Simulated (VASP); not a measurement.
PbF2: G0W0 quasiparticle levels with PBE

The system is PbF2.

```xyz
3
Lattice="0.0000 2.9458 2.9458 2.9458 0.0000 2.9458 2.9458 2.9458 0.0000" Properties=species:S:1:pos:R:3 pbc="T T T"
Pb    0.0000    0.0000    0.0000
F     1.4729    1.4729    1.4729
F     4.4187    4.4187    4.4187
```

```yaml
Program: VASP 6.6.1
Task: G0W0 quasiparticle levels
Functional: PBE
Potentials_or_basis: VASP PAW PBE potentials, release 64 (Pb_d_GW, F_GW)
Cutoff: 500 eV
k_mesh: 6 × 6 × 6
Occupations: gaussian, width 0.01 eV
Spin: no spin polarisation
Dipole_correction: no
GW_scheme: G0W0
GW_iterations: 1
Cutoff_of_the_response_function: 100
Frequency_points: 96
Empty_bands: 116
Further_INCAR_settings: ALGO = EVGW0; EDIFF = 1e-08; NBANDS = 131
```

| Quantity | Value |
| --- | --- |
| Quasiparticle gap | 6.13 eV |
| Least direct quasiparticle gap | 6.44 eV |
| Band gap of the starting levels on the mesh | 4.44 eV |
| Least direct gap of the starting levels on the mesh | 4.56 eV |

It took 23 min on 1 thread of Intel(R) Xeon(R) 6975P-C (Granite Rapids), with other jobs on the host, peak memory 1 GiB.

Caveat: bands, screening cutoff and mesh are small and nothing is extrapolated, so the quasiparticle values aren't converged; spin-orbit coupling is left out, which moves the levels of the heavy elements.
